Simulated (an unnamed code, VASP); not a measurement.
One calculation of GeIrPd3, two programs

```
CELL_PARAMETERS angstrom
4.20695 -2.01256 0.01198
4.20695 2.01256 0.01198
-3.48734 0.00000 4.45529
ATOMIC_POSITIONS crystal
Ge 0.00499 0.00499 0.00635
Pd 0.17632 0.17632 0.57098
Pd 0.59906 0.59906 0.82150
Pd 0.81513 0.81513 0.43224
Ir 0.40450 0.40450 0.16893
```

Alike in both runs: task relaxation of cell and atoms; functional PBE; k mesh 10 × 10 × 8; occupations gaussian, width 0.1 eV; no spin polarisation.

```csv
,VASP,unnamed code
version,VASP 6.6.1,unnamed code
potentials or method,"VASP PAW PBE potentials, release 64 (Ge_d, Pd, Ir)","scalar-relativistic, plane waves, PAW"
plane-wave cutoff (eV),600,420
valence electrons in the cell,53,85
```

|  | VASP | unnamed code | unnamed code less VASP |
| --- | --- | --- | --- |
| gap on the k mesh at the Fermi level, each at its own relaxed structure (eV) | none | none | - |
| relaxed volume (Å³/atom) | 15.12 | 15.12 | +0.007 |
| relaxed length of the cell vector where the two differ most in proportion (Å) | 4.657 | 4.663 | +0.0066 |

A gap of «none» marks a metal or a gap that the smearing closes. VASP's potentials hold 53 valence electrons a cell and the unnamed code's 85, so a difference there can come from the potentials and not from the codes.

Spin-orbit coupling is off throughout.

Time and hardware:

|  | VASP | unnamed code |
| --- | --- | --- |
| wall time | not given | 175 s |
| run on | 1 core | 3 threads |
| processor | AMD EPYC 9R45 (Zen 5) | Intel Xeon Platinum 8259CL (Skylake/Cascade Lake) |
| launch command | `mpirun -np 1 vasp_std > vasp.out` | `dft run input.yaml --threads 3 --pin off --max-ram 7680MiB --backend cpu --events-out ev --progress --plain --runs-dir out` |

Each run was timed once on a host shared with other jobs, which can slow it. The unnamed code's time covers its whole relaxation, of 6 steps. The unnamed code was a development build.
